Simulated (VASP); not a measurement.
# CsH (Imm2) in VASP: single point with r2SCAN

Aim: the single point of CsH with r2SCAN.

All numbers are computed with VASP 6.6.1; they aren't measurements. Logs are shortened: lines on timing, memory, paths and dates and some standing lists are left out, and cuts for length are marked.

## Step 1: The cell of the first run

Symmetry: Imm2, No. 44, orthorhombic system. The conventional cell has a = 4.509 Å, b = 6.376 Å, c = 4.509 Å, α = 90.00°, β = 90.00°, γ = 90.00°. Cs (site symmetry mm2) has 4 H at 2.66 to 3.30 Å within 3.5 Å. H (site symmetry mm2) has 4 Cs at 2.66 to 3.30 Å within 3.5 Å.

## Step 2: Single point, r2SCAN (atom 2 (H) moved by (-0.600, -0.600) A along x and z)

File POSCAR:

```
CsH
1.0
    0.0000000000      3.1880000000      3.1880000000
    3.1880000000      0.0000000000      3.1880000000
    3.1880000000      3.1880000000      0.0000000000
Cs H
1 1
Direct
    0.0000000000      0.0000000000      0.0000000000
    0.5000000000      0.3117942284      0.5000000000
```

File INCAR.step1:

```
SYSTEM = CsH
PREC     = Accurate       ! precision mode
ENCUT    = 550            ! plane-wave cutoff, eV
ISMEAR   = 0              ! smearing method
SIGMA    = 0.05           ! smearing width, eV
LREAL    = .False.        ! projectors in reciprocal space
LASPH    = .True.         ! aspherical terms in the spheres
NELM     = 120            ! most SCF steps
NBANDS   = 12             ! bands
GGA      = PE             ! functional
ALGO     = Normal         ! electronic algorithm
EDIFF    = 1E-5           ! SCF threshold, eV
LWAVE    = .True.         ! write WAVECAR
LCHARG   = .False.        ! write CHGCAR
GGA_COMPAT= .False.
```

File INCAR.step2:

```
SYSTEM = CsH
PREC     = Accurate       ! precision mode
ENCUT    = 550            ! plane-wave cutoff, eV
EDIFF    = 1E-6           ! SCF threshold, eV
ISMEAR   = 0              ! smearing method
SIGMA    = 0.05           ! smearing width, eV
LREAL    = .False.        ! projectors in reciprocal space
LASPH    = .True.         ! aspherical terms in the spheres
NELM     = 120            ! most SCF steps
ALGO     = Normal         ! electronic algorithm
ISIF     = 2              ! what is computed and relaxed
LWAVE    = .False.        ! write WAVECAR
LCHARG   = .False.        ! write CHGCAR
METAGGA  = R2SCAN         ! meta-GGA
LMIXTAU  = .True.       
NBANDS   = 12             ! bands
ISTART   = 1            
GGA_COMPAT= .False.
```

File KPOINTS:

```
Automatic mesh
0
Gamma
  6 6 6
  0 0 0
```

Potentials or basis: VASP PAW PBE potentials, release 64 (Cs_sv, H).

Launch:

```
cat potpaw_PBE.64/Cs_sv/POTCAR potpaw_PBE.64/H/POTCAR > POTCAR
cp INCAR.step1 INCAR
mpirun -np 1 vasp_std > vasp.out
cp INCAR.step2 INCAR
mpirun -np 1 vasp_std > vasp.out
```

OUTCAR:

```text
SYSTEM = CsH
   PREC = Accurate
   ENCUT = 550
   EDIFF = 1E-6
   ISMEAR = 0
   LREAL = .False.
   LASPH = .True.
   NELM = 120
   ISIF = 2
   METAGGA = R2SCAN
   ISTART = 1

 ion  position               nearest neighbor table
   1  0.000  0.000  0.000-
   2  0.500  0.312  0.500-

  LATTYP: Found a face centered cubic cell.
 ALAT       =     6.3760000000

  Lattice vectors:

 A1 = (   0.0000000000,   3.1880000000,   3.1880000000)
 A2 = (   3.1880000000,   0.0000000000,   3.1880000000)
 A3 = (   3.1880000000,   3.1880000000,   0.0000000000)

Analysis of symmetry for initial positions (statically):
=====================================================================
 Subroutine PRICEL returns:
 Original cell was already a primitive cell.

 Routine SETGRP: Setting up the symmetry group for a
 face centered cubic supercell.

 Subroutine GETGRP returns: Found  4 space group operations
 (whereof  4 operations were pure point group operations)
 out of a pool of 48 trial point group operations.

The static configuration has the point symmetry C_2v.

Analysis of symmetry for dynamics (positions and initial velocities):
=====================================================================
 Subroutine PRICEL returns:
 Original cell was already a primitive cell.

 Routine SETGRP: Setting up the symmetry group for a
 face centered cubic supercell.

 Subroutine GETGRP returns: Found  4 space group operations
 (whereof  4 operations were pure point group operations)
 out of a pool of 48 trial point group operations.

The dynamic configuration has the point symmetry C_2v.

 Subroutine INISYM returns: Found  4 space group operations
 (whereof  4 operations are pure point group operations),
 and found     1 'primitive' translations

----------------------------------------------------------------------------------------

                                     Primitive cell

  volume of cell :      64.8015

  direct lattice vectors                    reciprocal lattice vectors
     0.000000000  3.188000000  3.188000000    -0.156838143  0.156838143  0.156838143
     3.188000000  0.000000000  3.188000000     0.156838143 -0.156838143  0.156838143
     3.188000000  3.188000000  0.000000000     0.156838143  0.156838143 -0.156838143

  length of vectors
     4.508512837  4.508512837  4.508512837     0.271651632  0.271651632  0.271651632

  position of ions in fractional coordinates (direct lattice)
[... 88 lines left out ...]
   TEBEG  =    0.0;   TEEND  =   0.0 temperature during run
   PSTRESS=    0.0 pullay stress
   NELECT =      10.0000    total number of electrons
   NUPDOWN=      -1.0000    fix difference up-down
   EMIN   =  10.00;   EMAX   =-10.00  energy-range for DOS
   EFERMI =   0.00;   METHOD = LEGACY
   ISMEAR =     0;   SIGMA  =   0.05  broadening in eV -4-tet -1-fermi 0-gaus
   EFERMI_NEDOS =   21; number of points for ismear=-14 and -15
   IALGO  =     38    algorithm
   IMIX   =      4    mixing-type and parameters
     AMIX     =   0.40;   BMIX     =  1.00
     AMIX_MAG =   1.60;   BMIX_MAG =  1.00
  volume/ion in A,a.u.               =      32.40       218.65
  Fermi-wavevector in a.u.,A,eV,Ry     =   0.878105  1.659378 10.491026  0.771069
  Thomas-Fermi vector in A             =   1.998146
   LORBIT       =      0    0 simple, 1 ext, 2 COOP (PROOUT), +10 PAW based schemes
   METAGGA = R2SCAN    functional components
   LHFCALC =     F    Hartree Fock is set to
   AEXX    =    0.0000 exact exchange contribution
   IVDW    =     0    specifies the selected vdW correction
   LEPSILON=     F    determine dielectric tensor
   LRPA    =     F    only Hartree local field effects (RPA)
 non-spin polarized calculation
 Gauss-broadening in eV      SIGMA  =   0.05
  energy-cutoff  :      550.00
  volume of cell :       64.80
 maximum number of plane-waves:      1917
 NGX is ok and might be reduce to    36

 number of electron       9.9999999 magnetization

 Free energy of the ion-electron system (eV)
  ---------------------------------------------------
  ext. energy  EPLUGINS =         0.00000000
  ---------------------------------------------------
  free energy    TOTEN  =       -28.73833394 eV

  energy without entropy =      -28.73833394  energy(sigma->0) =      -28.73833394

 E-fermi :   0.2542     XC(G=0):  -7.4923

 val. band max:       -0.0094903759   @ k =   0.5000   0.0000   0.0000
 cond. band min:       2.6054196029   @ k =   0.5000   0.0000   0.0000
 fundamental gap:      2.6149099788
 Fermi energy:         0.2542290483

 k-point     1 :       0.0000    0.0000    0.0000
  band No.  band energies     occupation
      1     -22.0722      2.00000
      2      -8.2484      2.00000
      3      -8.1992      2.00000
      4      -8.0955      2.00000
      5      -1.6716      2.00000
      6       4.6947      0.00000
      7       5.4914      0.00000
      8       5.6483      0.00000
      9       6.4424      0.00000
     10       7.3051      0.00000
     11       7.6765      0.00000
     12       9.0633      0.00000
[... 331 lines left out ...]
 k-point    24 :      -0.1667   -0.3333   -0.1667
  band No.  band energies     occupation
      1     -22.0244      2.00000
      2      -8.6809      2.00000
      3      -8.3530      2.00000
      4      -8.1329      2.00000
      5      -0.9415      2.00000
      6       4.0421      0.00000
      7       4.5149      0.00000
      8       6.0683      0.00000
      9       6.3216      0.00000
     10       7.4037      0.00000
     11       8.3170      0.00000
     12      10.8195      0.00000

 [... further k-points ...]

------------------------ aborting loop because EDIFF is reached ----------------------------------------

  FORCE on cell =-STRESS in cart. coord.  units (eV):
  Direction    XX          YY          ZZ          XY          YZ          ZX
  --------------------------------------------------------------------------------------
  -------------------------------------------------------------------------------------
  Total        1.1292319     -0.2727504      1.1292319      0.0000000      0.0000000     -0.5702432
  in kB       27.9195732     -6.7435872     27.9195732      0.0000000      0.0000000    -14.0989182
  external PRESSURE =      16.3651864 kB  Pullay stress =       0.0000000 kB

 VOLUME and BASIS-vectors are now :
 -----------------------------------------------------------------------------
  energy-cutoff  :      550.00
  volume of cell :       64.80
      direct lattice vectors                 reciprocal lattice vectors
     0.000000000  3.188000000  3.188000000    -0.156838143  0.156838143  0.156838143
     3.188000000  0.000000000  3.188000000     0.156838143 -0.156838143  0.156838143
     3.188000000  3.188000000  0.000000000     0.156838143  0.156838143 -0.156838143

 POSITION                                       TOTAL-FORCE (eV/Angst)
 -----------------------------------------------------------------------------------
      0.00000      0.00000      0.00000        -0.460409      0.000000     -0.460409
      2.58800      3.18800      2.58800         0.460409     -0.000000      0.460409
 -----------------------------------------------------------------------------------
    total drift:                               -0.000170      0.000000     -0.000170

  FREE ENERGIE OF THE ION-ELECTRON SYSTEM (eV)
  ---------------------------------------------------
  free  energy   TOTEN  =       -28.7383339417 eV

  energy  without entropy=      -28.7383339417  energy(sigma->0) =      -28.73833394
```

OUTCAR.step1:

```text
SYSTEM = CsH
   PREC = Accurate
   ENCUT = 550
   ISMEAR = 0
   LREAL = .False.
   LASPH = .True.
[... 584 lines left out ...]
      0.00000      0.00000      0.00000        -0.413222      0.000000     -0.413222
      2.58800      3.18800      2.58800         0.413222      0.000000      0.413222
 -----------------------------------------------------------------------------------
    total drift:                                0.000056     -0.000000      0.000056

  FREE ENERGIE OF THE ION-ELECTRON SYSTEM (eV)
  ---------------------------------------------------
  free  energy   TOTEN  =        -4.3300759102 eV

  energy  without entropy=       -4.3300759102  energy(sigma->0) =       -4.33007591
```

OSZICAR.step1:

```text
N       E                     dE             d eps       ncg     rms          rms(c)
DAV:   1     0.451697068770E+02    0.45170E+02   -0.42928E+03  1104   0.715E+02
DAV:   2    -0.157098049664E+01   -0.46741E+02   -0.44109E+02  1436   0.114E+02
DAV:   3    -0.522304173909E+01   -0.36521E+01   -0.36455E+01  1408   0.351E+01
DAV:   4    -0.525511477644E+01   -0.32073E-01   -0.32071E-01  1252   0.374E+00
DAV:   5    -0.525524748935E+01   -0.13271E-03   -0.13271E-03  1416   0.251E-01    0.406E+00
DAV:   6    -0.446727991541E+01    0.78797E+00   -0.74651E-01  1260   0.348E+00    0.171E+00
DAV:   7    -0.430765486969E+01    0.15963E+00   -0.80599E-01  1272   0.318E+00    0.676E-01
DAV:   8    -0.433788112941E+01   -0.30226E-01   -0.97628E-02  1212   0.127E+00    0.402E-01
DAV:   9    -0.432974458690E+01    0.81365E-02   -0.21937E-02  1308   0.613E-01    0.505E-02
DAV:  10    -0.433008667919E+01   -0.34209E-03   -0.31645E-03  1264   0.229E-01    0.525E-02
DAV:  11    -0.433006276172E+01    0.23917E-04   -0.40517E-04  1288   0.788E-02    0.106E-02
DAV:  12    -0.433007663184E+01   -0.13870E-04   -0.50771E-05  1268   0.393E-02    0.514E-03
DAV:  13    -0.433007591018E+01    0.72166E-06   -0.80474E-06  1256   0.135E-02
   1 F= -.43300759E+01 E0= -.43300759E+01  d E =-.167705E-19
```

Run time: 4.5 min. Hardware: 1 thread of Intel Xeon 8481C, shared host; peak memory 0.23 GiB.

What came out:

| Item | Value |
| --- | --- |
| Free energy | -28.7383 eV |
| Pressure | 1.6 GPa |
| Largest force | 0.651 eV/Å |
| Band gap on the k mesh | 2.61 eV |

Forces on the atoms (eV/Å):
```
Cs  -0.460  0.000 -0.460
H    0.460  0.000  0.460
```

Caveat: the cell differs from its parent crystal (atom 2 (H) moved by (-0.600, -0.600) A along x and z); the PAW data sets were made with another functional, which shifts forces and pressure a little; spin-orbit coupling is left out, which moves the levels of the heavy elements.
